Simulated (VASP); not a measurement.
# MnO (P6_3mc) in VASP: further runs

Runs on MnO. Level: r2SCAN+U. Tasks: single point.

Everything below comes from runs of VASP 6.6.1. Logs are shortened: lines on timing, memory, paths and dates and some standing lists are left out, and cuts for length are marked.

## Step 1: The cell of the first run

It takes space group P6_3mc (No. 186, hexagonal). The conventional cell has a = 3.372 Å, b = 3.372 Å, c = 5.386 Å, α = 90.00°, β = 90.00°, γ = 120.00°. Mn (site symmetry 3m) has 4 O at 1.96 to 2.08 Å within 2.6 Å. Within 2.6 Å of O (site symmetry 3m) lie 4 Mn at 1.96 to 2.08 Å.

## Step 2: Single point, r2SCAN+U, collinear spin, ferromagnetic start

File POSCAR:

```
MnO
1.0
    3.3717009300      0.0000000000      0.0000000000
   -1.6858504600      2.9199786600      0.0000000000
    0.0000000000      0.0000000000      5.3855000000
Mn O
2 2
Direct
    0.3333333300      0.6666666700      0.0109600000
    0.6666666700      0.3333333300      0.5109600000
    0.3333333300      0.6666666700      0.3754700000
    0.6666666700      0.3333333300      0.8754700000
```

File INCAR.step1:

```
  ALGO = Normal
  EDIFF = 1E-4
  ENCUT = 520
  GGA = PE
  ISMEAR = -1
  ISPIN = 2
  LASPH = True
  LCHARG = False
  LDAU = True
  LDAUJ = 0 0
  LDAUL = 2 -1
  LDAUTYPE = 2
  LDAUU = 2.4 0
  LMAXMIX = 4
  LREAL = False
  LWAVE = True
  MAGMOM = 4.38 4.38 0.17 0.17
  NBANDS = 31
  NELM = 150
  PREC = Accurate
  SIGMA = 0.05
```

File INCAR.step2:

```
  ALGO = Normal
  EDIFF = 1E-6
  ENCUT = 520
  ISIF = 2
  ISMEAR = -1
  ISPIN = 2
  ISTART = 1
  LASPH = True
  LCHARG = False
  LDAU = True
  LDAUJ = 0 0
  LDAUL = 2 -1
  LDAUPRINT = 1
  LDAUTYPE = 2
  LDAUU = 2.4 0
  LMAXMIX = 4
  LMIXTAU = True
  LORBIT = 11
  LREAL = False
  LWAVE = False
  MAGMOM = 4.38 4.38 0.17 0.17
  METAGGA = R2SCAN
  NBANDS = 31
  NELM = 150
  PREC = Accurate
  SIGMA = 0.05
```

File KPOINTS:

```
k-points
0
Gamma
  6 6 4
```

Potentials or basis: VASP PAW PBE potentials, release 64 (Mn_pv, O).

Run with:

```sh
$ cat potpaw_PBE.64/Mn_pv/POTCAR potpaw_PBE.64/O/POTCAR > POTCAR
$ cp INCAR.step1 INCAR
$ mpirun -np 1 vasp_std > vasp.out
$ cp INCAR.step2 INCAR
$ mpirun -np 1 vasp_std > vasp.out
```

OUTCAR:

```text
EDIFF = 1E-6
   ENCUT = 520
   ISIF = 2
   ISMEAR = -1
   ISPIN = 2
   ISTART = 1
   LASPH = True
   LORBIT = 11
   LREAL = False
   METAGGA = R2SCAN
   NELM = 150
   PREC = Accurate

 ion  position               nearest neighbor table
   1  0.333  0.667  0.011-   3 1.96   4 2.08   4 2.08   4 2.08
   2  0.667  0.333  0.511-   4 1.96   3 2.08   3 2.08   3 2.08
   3  0.333  0.667  0.375-   1 1.96   2 2.08   2 2.08   2 2.08
   4  0.667  0.333  0.875-   2 1.96   1 2.08   1 2.08   1 2.08

  LATTYP: Found a hexagonal cell.
 ALAT       =     3.3717009300
 C/A-ratio  =     1.5972650338

  Lattice vectors:

 A1 = (   3.3717009300,   0.0000000000,   0.0000000000)
 A2 = (  -1.6858504600,   2.9199786600,   0.0000000000)
 A3 = (   0.0000000000,   0.0000000000,   5.3855000000)

Analysis of symmetry for initial positions (statically):
=====================================================================
 Subroutine PRICEL returns:
 Original cell was already a primitive cell.

 Routine SETGRP: Setting up the symmetry group for a
 hexagonal supercell.

 Subroutine GETGRP returns: Found 12 space group operations
 (whereof  6 operations were pure point group operations)
 out of a pool of 24 trial point group operations.

The static configuration has the point symmetry C_3v.
 The point group associated with its full space group is C_6v.

Analysis of symmetry for dynamics (positions and initial velocities):
=====================================================================
 Subroutine PRICEL returns:
 Original cell was already a primitive cell.

 Routine SETGRP: Setting up the symmetry group for a
 hexagonal supercell.

 Subroutine GETGRP returns: Found 12 space group operations
 (whereof  6 operations were pure point group operations)
 out of a pool of 24 trial point group operations.

The dynamic configuration has the point symmetry C_3v.
 The point group associated with its full space group is C_6v.

Analysis of structural, dynamic, and magnetic symmetry:
=====================================================================
 Subroutine PRICEL returns:
 Original cell was already a primitive cell.

 Routine SETGRP: Setting up the symmetry group for a
 hexagonal supercell.

 Subroutine GETGRP returns: Found 12 space group operations
 (whereof  6 operations were pure point group operations)
 out of a pool of 24 trial point group operations.

The overall configuration has the point symmetry C_3v.
[... 207 lines left out ...]
  o =  0.9499  v = -0.3249 -0.5947  0.0000  0.6779  0.2850  0.0000  0.0000  0.0000  0.0000  0.0000      0.0000  0.0000  0.0000  0.0000  0.0000  0.0000  0.0000  0.0000  0.0000  0.0000
  o =  0.9499  v =  0.2850 -0.6779 -0.0000 -0.5947  0.3249  0.0000  0.0000  0.0000  0.0000  0.0000      0.0000  0.0000  0.0000  0.0000  0.0000  0.0000  0.0000  0.0000  0.0000  0.0000

 number of electron      38.0000000 magnetization      10.0000001

 Free energy of the ion-electron system (eV)
  ---------------------------------------------------
  ext. energy  EPLUGINS =         0.00000000
  ---------------------------------------------------
  free energy    TOTEN  =       -47.51455233 eV

  energy without entropy =      -47.51383919  energy(sigma->0) =      -47.51419576

 E-fermi :   5.1353     XC(G=0): -11.1921

 val. band max:        5.0157074026   @ k =   0.0000   0.0000   0.0000
 cond. band min:       5.1726505729   @ k =   0.0000   0.0000   0.0000
 fundamental gap:      0.1569431703
 Fermi energy:         5.1352526373

 spin component 1

 k-point     1 :       0.0000    0.0000    0.0000
  band No.  band energies     occupation
      1     -47.0011      1.00000
      2     -47.0010      1.00000
      3     -46.9998      1.00000
      4     -46.9954      1.00000
      5     -46.9953      1.00000
      6     -46.9634      1.00000
[... 703 lines left out ...]
     30      13.6813      0.00000
     31      18.9622      0.00000
 Fermi energy:         5.1352526373

 spin component 2

 k-point     1 :       0.0000    0.0000    0.0000
  band No.  band energies     occupation
      1     -40.6346      1.00000
      2     -40.6190      1.00000
      3     -40.6189      1.00000
      4     -40.6104      1.00000
      5     -40.6103      1.00000
      6     -40.5777      1.00000
[... 703 lines left out ...]
     30      16.0143      0.00000
     31      20.4687      0.00000

------------------------ aborting loop because EDIFF is reached ----------------------------------------

  FORCE on cell =-STRESS in cart. coord.  units (eV):
  Direction    XX          YY          ZZ          XY          YZ          ZX
  --------------------------------------------------------------------------------------
  -------------------------------------------------------------------------------------
  Total        1.2140745      1.2140745      4.4554227      0.0000000      0.0000000      0.0000000
  in kB       36.6860668     36.6860668    134.6308976      0.0000001      0.0000000      0.0000000
  external PRESSURE =      69.3343437 kB  Pullay stress =       0.0000000 kB

 VOLUME and BASIS-vectors are now :
 -----------------------------------------------------------------------------
  energy-cutoff  :      520.00
  volume of cell :       53.02
      direct lattice vectors                 reciprocal lattice vectors
     3.371700930  0.000000000  0.000000000     0.296586210  0.171234128  0.000000000
    -1.685850460  2.919978660  0.000000000     0.000000000  0.342468256  0.000000000
     0.000000000  0.000000000  5.385500000     0.000000000  0.000000000  0.185683781

 POSITION                                       TOTAL-FORCE (eV/Angst)
 -----------------------------------------------------------------------------------
     -0.00000      1.94665      0.05903        -0.000000      0.000000     -0.888130
      1.68585      0.97333      2.75178         0.000000     -0.000000     -0.888130
     -0.00000      1.94665      2.02209        -0.000000      0.000000      0.888130
      1.68585      0.97333      4.71484         0.000000     -0.000000      0.888130
 -----------------------------------------------------------------------------------
    total drift:                               -0.000025      0.000014     -0.007630

  FREE ENERGIE OF THE ION-ELECTRON SYSTEM (eV)
  ---------------------------------------------------
  free  energy   TOTEN  =       -47.5145523288 eV

  energy  without entropy=      -47.5138391887  energy(sigma->0) =      -47.51419576

 total charge

# of ion       s       p       d       tot
------------------------------------------
    1        0.249   6.226   4.954  11.429
    2        0.249   6.226   4.954  11.429
    3        1.556   3.512   0.000   5.068
    4        1.556   3.512   0.000   5.068
--------------------------------------------------
tot          3.610  19.475   9.908  32.993

 magnetization (x)

# of ion       s       p       d       tot
------------------------------------------
    1        0.032   0.055   4.489   4.576
    2        0.032   0.055   4.489   4.576
    3        0.017   0.123   0.000   0.140
    4        0.017   0.123   0.000   0.140
--------------------------------------------------
tot          0.099   0.355   8.978   9.431
```

Run time: 3.1 min. Hardware: 1 thread of Intel Xeon 8481C, shared host; peak memory 0.23 GiB.

What came out:

| Property | Result |
| --- | --- |
| Free energy | -47.5146 eV |
| Pressure | 6.9 GPa |
| Largest force | 0.888 eV/Å |
| Band gap on the k mesh | 0.16 eV |
| Net moment | 10.00 μB per cell |
| Site moments | Mn +4.58; O +0.14 μB |
| Valence electrons inside the program's atomic spheres | Mn 11.43; O 5.07 |

Forces in eV/Å, atoms in the order of the input:
```
Mn   0.000  0.000 -0.888
Mn   0.000  0.000 -0.888
O    0.000  0.000  0.888
O    0.000  0.000  0.888
```

Stress tensor (GPa, compression positive):
```
 3.67  0.00  0.00
 0.00  3.67  0.00
 0.00  0.00 13.46
```

Levels at points of the mesh, in eV from the valence-band top:
Spin up:
| k point | band 21 | band 22 | band 23 | band 24 | band 25 | band 26 | band 27 | band 28 |
| --- | --- | --- | --- | --- | --- | --- | --- | --- |
| (0.00, 0.00, 0.00) | -1.11 | -0.50 | 0.00 | 0.00 | 0.16 | 4.88 | 6.71 | 12.80 |
| (0.50, 0.00, 0.00) | -2.43 | -2.30 | -0.98 | -0.75 | 5.04 | 5.36 | 6.78 | 8.73 |
| (0.00, 0.00, 0.50) | -0.56 | -0.56 | -0.56 | -0.56 | 2.21 | 2.21 | 9.68 | 9.68 |
| (0.50, 0.00, 0.50) | -1.46 | -1.46 | -1.30 | -1.30 | 4.90 | 4.90 | 7.37 | 7.37 |
Spin down:
```tsv
k point	band 11	band 12	band 13	band 14	band 15	band 16	band 17	band 18
(0.00, 0.00, 0.00)	-4.03	-4.03	-3.90	-3.90	1.04	3.56	3.79	3.80
(0.50, 0.00, 0.00)	-4.66	-4.15	-3.99	-3.98	2.61	2.90	3.66	4.30
(0.00, 0.00, 0.50)	-3.98	-3.98	-3.98	-3.98	2.94	2.94	4.39	4.39
(0.50, 0.00, 0.50)	-4.15	-4.15	-3.99	-3.99	3.12	3.12	4.23	4.23
```

Eigenvalues of the final occupation matrices:
```tsv
site	spin	trace	eigenvalues
site 1 d	1	4.74	0.95 0.95 0.95 0.95 0.95
site 1 d	2	0.24	0.02 0.02 0.06 0.06 0.07
site 2 d	1	4.74	0.95 0.95 0.95 0.95 0.95
site 2 d	2	0.24	0.02 0.02 0.06 0.06 0.07
```

Caveat: the stress differs along the axes, from 4 to 13 GPa; the PAW data sets were made with another functional, which shifts forces and pressure a little; the run started ferromagnetic, and an antiferromagnetic order may lie lower in energy.

## Step 3: Single point, r2SCAN+U, collinear spin, antiferromagnetic start

POSCAR is that of step 2.

File INCAR.step1:

```
PREC = Accurate ; ENCUT = 520
ISMEAR = -1 ; SIGMA = 0.05
LREAL = F ; LASPH = T
NELM = 150 ; ISPIN = 2
MAGMOM = 4.5 -4.5 0 0 ; LMAXMIX = 4
LDAU = T ; LDAUTYPE = 2
LDAUL = 2 -1 ; LDAUU = 2.4 0
LDAUJ = 0 0 ; NBANDS = 31
GGA = PE ; ALGO = Normal
EDIFF = 1E-4 ; LWAVE = T
LCHARG = F
```

File INCAR.step2:

```
PREC = Accurate ; ENCUT = 520
EDIFF = 1E-7 ; ISMEAR = -1
SIGMA = 0.05 ; LREAL = F
LASPH = T ; NELM = 150
ALGO = Normal ; ISIF = 2
LWAVE = F ; LCHARG = F
ISPIN = 2 ; MAGMOM = 4.5 -4.5 0 0
LORBIT = 11 ; LMAXMIX = 4
LDAU = T ; LDAUTYPE = 2
LDAUL = 2 -1 ; LDAUU = 2.4 0
LDAUJ = 0 0 ; LDAUPRINT = 1
METAGGA = R2SCAN ; LMIXTAU = T
NBANDS = 31 ; ISTART = 1
```

File KPOINTS:

```
Automatic mesh
0
Gamma
  6 6 4
```

Potentials or basis: VASP PAW PBE potentials, release 64 (Mn_pv, O).

Run with:

```sh
$ cat potpaw_PBE.64/Mn_pv/POTCAR potpaw_PBE.64/O/POTCAR > POTCAR
$ cp INCAR.step1 INCAR
$ mpirun -np 1 vasp_std > vasp.out
$ cp INCAR.step2 INCAR
$ mpirun -np 1 vasp_std > vasp.out
```

OUTCAR:

```text
PREC = Accurate
   ENCUT = 520
   EDIFF = 1E-7
   ISMEAR = -1
   LREAL = F
   LASPH = T
   NELM = 150
   ISIF = 2
   ISPIN = 2
   LORBIT = 11
   METAGGA = R2SCAN
   ISTART = 1

 ion  position               nearest neighbor table
   1  0.333  0.667  0.011-   3 1.96   4 2.08   4 2.08   4 2.08
   2  0.667  0.333  0.511-   4 1.96   3 2.08   3 2.08   3 2.08
   3  0.333  0.667  0.375-   1 1.96   2 2.08   2 2.08   2 2.08
   4  0.667  0.333  0.875-   2 1.96   1 2.08   1 2.08   1 2.08

  LATTYP: Found a hexagonal cell.
 ALAT       =     3.3717009300
 C/A-ratio  =     1.5972650338

  Lattice vectors:

 A1 = (   3.3717009300,   0.0000000000,   0.0000000000)
 A2 = (  -1.6858504600,   2.9199786600,   0.0000000000)
 A3 = (   0.0000000000,   0.0000000000,   5.3855000000)

Analysis of symmetry for initial positions (statically):
=====================================================================
 Subroutine PRICEL returns:
 Original cell was already a primitive cell.

 Routine SETGRP: Setting up the symmetry group for a
 hexagonal supercell.

 Subroutine GETGRP returns: Found 12 space group operations
 (whereof  6 operations were pure point group operations)
 out of a pool of 24 trial point group operations.

The static configuration has the point symmetry C_3v.
 The point group associated with its full space group is C_6v.

Analysis of symmetry for dynamics (positions and initial velocities):
=====================================================================
 Subroutine PRICEL returns:
 Original cell was already a primitive cell.

 Routine SETGRP: Setting up the symmetry group for a
 hexagonal supercell.

 Subroutine GETGRP returns: Found 12 space group operations
 (whereof  6 operations were pure point group operations)
 out of a pool of 24 trial point group operations.

The dynamic configuration has the point symmetry C_3v.
 The point group associated with its full space group is C_6v.

Analysis of structural, dynamic, and magnetic symmetry:
[... 230 lines left out ...]
  energy without entropy =      -47.72512871  energy(sigma->0) =      -47.72513198

 E-fermi :   4.8260     XC(G=0): -11.2044

 val. band max:        4.3535828550   @ k =   0.0000   0.0000   0.5000
 cond. band min:       5.2084095895   @ k =   0.0000   0.0000   0.0000
 fundamental gap:      0.8548267346
 Fermi energy:         4.8260412789

 spin component 1

 k-point     1 :       0.0000    0.0000    0.0000
  band No.  band energies     occupation
      1     -46.9932      1.00000
      2     -46.9931      1.00000
      3     -46.9702      1.00000
      4     -40.6768      1.00000
      5     -40.6676      1.00000
      6     -40.6675      1.00000
[... 703 lines left out ...]
     30      15.7183      0.00000
     31      19.3973      0.00000
 Fermi energy:         4.8260412789

 spin component 2

 k-point     1 :       0.0000    0.0000    0.0000
  band No.  band energies     occupation
      1     -46.9932      1.00000
      2     -46.9931      1.00000
      3     -46.9702      1.00000
      4     -40.6768      1.00000
      5     -40.6676      1.00000
      6     -40.6675      1.00000
[... 703 lines left out ...]
     30      15.7183      0.00000
     31      19.3973      0.00000

------------------------ aborting loop because EDIFF is reached ----------------------------------------

  FORCE on cell =-STRESS in cart. coord.  units (eV):
  Direction    XX          YY          ZZ          XY          YZ          ZX
  --------------------------------------------------------------------------------------
  -------------------------------------------------------------------------------------
  Total        0.6001522      0.6001522      2.6612317      0.0000000      0.0000000      0.0000000
  in kB       18.1349852     18.1349852     80.4152691      0.0000000      0.0000000      0.0000000
  external PRESSURE =      38.8950798 kB  Pullay stress =       0.0000000 kB

 VOLUME and BASIS-vectors are now :
 -----------------------------------------------------------------------------
  energy-cutoff  :      520.00
  volume of cell :       53.02
      direct lattice vectors                 reciprocal lattice vectors
     3.371700930  0.000000000  0.000000000     0.296586210  0.171234128  0.000000000
    -1.685850460  2.919978660  0.000000000     0.000000000  0.342468256  0.000000000
     0.000000000  0.000000000  5.385500000     0.000000000  0.000000000  0.185683781

 POSITION                                       TOTAL-FORCE (eV/Angst)
 -----------------------------------------------------------------------------------
     -0.00000      1.94665      0.05903         0.000000     -0.000000     -0.627061
      1.68585      0.97333      2.75178         0.000000      0.000000     -0.627061
     -0.00000      1.94665      2.02209        -0.000000      0.000000      0.627061
      1.68585      0.97333      4.71484         0.000000      0.000000      0.627061
 -----------------------------------------------------------------------------------
    total drift:                               -0.000025      0.000014     -0.018878

  FREE ENERGIE OF THE ION-ELECTRON SYSTEM (eV)
  ---------------------------------------------------
  free  energy   TOTEN  =       -47.7251352418 eV

  energy  without entropy=      -47.7251287086  energy(sigma->0) =      -47.72513198

 total charge

# of ion       s       p       d       tot
------------------------------------------
    1        0.246   6.223   4.963  11.432
    2        0.246   6.223   4.963  11.432
    3        1.554   3.509   0.000   5.063
    4        1.554   3.509   0.000   5.063
--------------------------------------------------
tot          3.599  19.463   9.926  32.988

 magnetization (x)

# of ion       s       p       d       tot
------------------------------------------
    1        0.023   0.048   4.443   4.514
    2       -0.023  -0.048  -4.443  -4.514
    3       -0.009  -0.055   0.000  -0.064
    4        0.009   0.055   0.000   0.064
--------------------------------------------------
tot         -0.000   0.000  -0.000  -0.000
```

OUTCAR.step1:

```text
PREC = Accurate
   ENCUT = 520
   ISMEAR = -1
   LREAL = F
   LASPH = T
[... 1679 lines left out ...]
     -0.00000      1.94665      0.05903        -0.000000      0.000000     -0.472356
      1.68585      0.97333      2.75178         0.000000      0.000000     -0.472356
     -0.00000      1.94665      2.02209         0.000000      0.000000      0.472356
      1.68585      0.97333      4.71484        -0.000000      0.000000      0.472356
 -----------------------------------------------------------------------------------
    total drift:                               -0.000025      0.000014      0.001716

  FREE ENERGIE OF THE ION-ELECTRON SYSTEM (eV)
  ---------------------------------------------------
  free  energy   TOTEN  =       -31.7135025401 eV

  energy  without entropy=      -31.7129930298  energy(sigma->0) =      -31.71324778
```

Run time: 3.5 min. Hardware: 1 thread of Intel Xeon 8481C, shared host; peak memory 0.24 GiB.

Results:

* Free energy: -47.7251 eV
* Pressure: 3.9 GPa
* Largest force: 0.627 eV/Å
* Band gap on the k mesh: 0.85 eV (least direct gap 0.90 eV)
* Net moment: 0.00 μB per cell
* Site moments: Mn +4.51, -4.51; O -0.06, +0.06 μB
* Valence electrons inside the program's atomic spheres: Mn 11.43; O 5.06

Forces in eV/Å, atoms in the order of the input:
```
Mn   0.000  0.000 -0.627
Mn   0.000  0.000 -0.627
O    0.000  0.000  0.627
O    0.000  0.000  0.627
```

Eigenvalues of the final occupation matrices:
| site | spin | trace | eigenvalues |
| --- | --- | --- | --- |
| site 1 d | 1 | 4.72 | 0.94 0.94 0.94 0.95 0.95 |
| site 1 d | 2 | 0.27 | 0.03 0.03 0.06 0.06 0.08 |
| site 2 d | 1 | 0.27 | 0.03 0.03 0.06 0.06 0.08 |
| site 2 d | 2 | 4.72 | 0.94 0.94 0.94 0.95 0.95 |

Caveat: the stress differs along the axes, from 2 to 8 GPa; the PAW data sets were made with another functional, which shifts forces and pressure a little.

(Continued in part 2 of 2.)

The gap in the log of VASP goes by the Fermi energy; the results here count the filled bands.